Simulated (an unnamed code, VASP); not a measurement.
# WS2: VASP beside the unnamed code

```
W S
1.0
     3.18778    0.00000    0.00000
    -1.59389    2.76069    0.00000
     0.00000    0.00000   14.57388
W S
2 4
Direct
  0.33333 0.66667 0.25000
  0.66667 0.33333 0.75000
  0.33333 0.66667 0.64435
  0.66667 0.33333 0.14435
  0.33333 0.66667 0.85565
  0.66667 0.33333 0.35565
```

Change from the starting cell: strain along c alone, the other axes held, atoms relaxed: -2.0 %.

Alike in both runs: task relaxation of the atoms; functional PBE; k mesh 12 × 12 × 2; occupations gaussian, width 0.02 eV; no spin polarisation.

```csv
,VASP,unnamed code
version,VASP 6.6.1,unnamed code
potentials or method,"VASP PAW PBE potentials, release 64 (W_sv, S)","scalar-relativistic, plane waves, PAW"
plane-wave cutoff (eV),520,420
valence electrons in the cell,52,52
```

```csv
,VASP,unnamed code,unnamed code less VASP
"gap on the k mesh at the Fermi level, each at its own relaxed structure (eV)",1.61,1.59,-0.017
```

The unnamed code's warnings: stress scf threshold loose.

Neither program's run includes spin-orbit coupling.

How long it took:

- unnamed code: 34 s of wall time on 1 thread of an Intel Xeon Platinum 8259CL (Skylake/Cascade Lake), started by `dft run input.yaml --threads 1 --pin off --max-ram 2560MiB --backend cpu --events-out ev --progress --plain --runs-dir out`.

Each time is that of a single run on a host shared with other jobs, which can slow it. The unnamed code's time covers its whole relaxation, of 4 steps. The unnamed code was a development build. These times show the scale of the cost.
